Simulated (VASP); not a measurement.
## Cd: electric field gradients with PBE

Cd:

```
CELL_PARAMETERS angstrom
0.00000 3.28338 3.28338
3.28338 0.00000 3.28338
3.28338 3.28338 0.00000
ATOMIC_POSITIONS crystal
Cd 0.00000 0.00000 0.00000
Cd 0.25000 0.25000 0.25000
```

This cell differs from its parent crystal: volume scaled by 0.95.

```yaml
Program: VASP 6.6.1
Task: electric field gradients
Functional: PBE
Potentials_or_basis: VASP PAW PBE potentials, release 64 (Cd)
Cutoff: 520 eV
k_mesh: 9 × 9 × 9
Occupations: fermi-dirac, width 0.08 eV
Spin: no spin polarisation
Dipole_correction: no
Further_INCAR_settings: ALGO = Normal; EDIFF = 1e-08; NBANDS = 19
```

```json
{
  "Pressure": "1.0 GPa",
  "Band gap on the k mesh": "zero (band 12 reaches 4.75 eV, above the bottom of band 13 at -0.18 eV)"
}
```

Levels at points of the mesh, in eV from the Fermi level:
| k point | band 9 | band 10 | band 11 | band 12 | band 13 | band 14 | band 15 | band 16 |
| --- | --- | --- | --- | --- | --- | --- | --- | --- |
| (0.00, 0.00, 0.00) | -8.27 | -8.27 | -6.49 | 4.48 | 4.48 | 4.48 | 5.26 | 5.68 |

Wall time 37 s on 1 thread of Intel(R) Xeon(R) Platinum 8488C (Sapphire Rapids), on a shared host, peak memory 0.21 GiB.

Caveat: without QUAD_EFG the Cq values of the log hold for a quadrupole moment of 1 mb, not for the nuclei.
